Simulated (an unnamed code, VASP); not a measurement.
# Two plane-wave programs on La2S

```xyz
6
Lattice="-2.4688 2.4877 -3.5010 2.4578 2.4858 -3.4946 -0.0068 -4.9527 -6.9806" Properties=species:S:1:pos:R:3 pbc="T T T"
La   -0.0032   -2.4750   -5.2332
La   -0.0124    2.4888   -5.2442
La   -0.0075   -2.4667   -8.7343
La   -0.0138    2.4940   -8.7404
S    -0.0101    0.0153  -10.4830
S    -0.0062    0.0059   -3.4934
```

Change from the starting cell: cell x2, atoms moved at random (sigma 0.15 Å) and cell strained at random (1.5 %), then relaxed without symmetry.

Alike in both runs: functional PBE; k mesh 6 × 6 × 4; occupations gaussian, width 0.2 eV; no spin polarisation.

The unnamed code relaxed the structure, and its values are those at the end. VASP's run is a single point on that final structure, the one shown.

|  | VASP | unnamed code |
| --- | --- | --- |
| version | VASP 6.6.1 | unnamed code |
| potentials or method | VASP PAW PBE potentials, release 64 (La, S) | scalar-relativistic, plane waves, PAW |
| plane-wave cutoff (eV) | 520 | 420 |
| valence electrons in the cell | 56 | 56 |

|  | VASP | unnamed code | unnamed code less VASP |
| --- | --- | --- | --- |
| gap on the k mesh at the Fermi level (eV) | none | none | - |
| pressure (GPa) | -0.1 | 0.0 | +0.08 |
| rms of the force components (eV/Å) | 0.005 | 0.005 | +0.0001 |

A gap of «none» marks a metal or a gap that the smearing closes. With one functional, cell and mesh, what is left measures potentials, basis and numerics.

Spin-orbit coupling is off throughout.

Time and hardware:

|  | unnamed code | VASP |
| --- | --- | --- |
| wall time | 5.2 min | not given |
| run on | 1 thread | 1 core |
| processor | Arm Neoverse V1 | Intel Xeon 6975P-C (Granite Rapids) |
| launch command | `dft run input.yaml --threads 1 --pin off --max-ram 2560MiB --backend cpu --events-out ev --progress --plain --runs-dir out` | `mpirun -np 1 vasp_std > vasp.out` |

Each run was timed once on a host shared with other jobs, which can slow it. The unnamed code's time covers its whole relaxation, of 5 steps. The unnamed code was a development build.
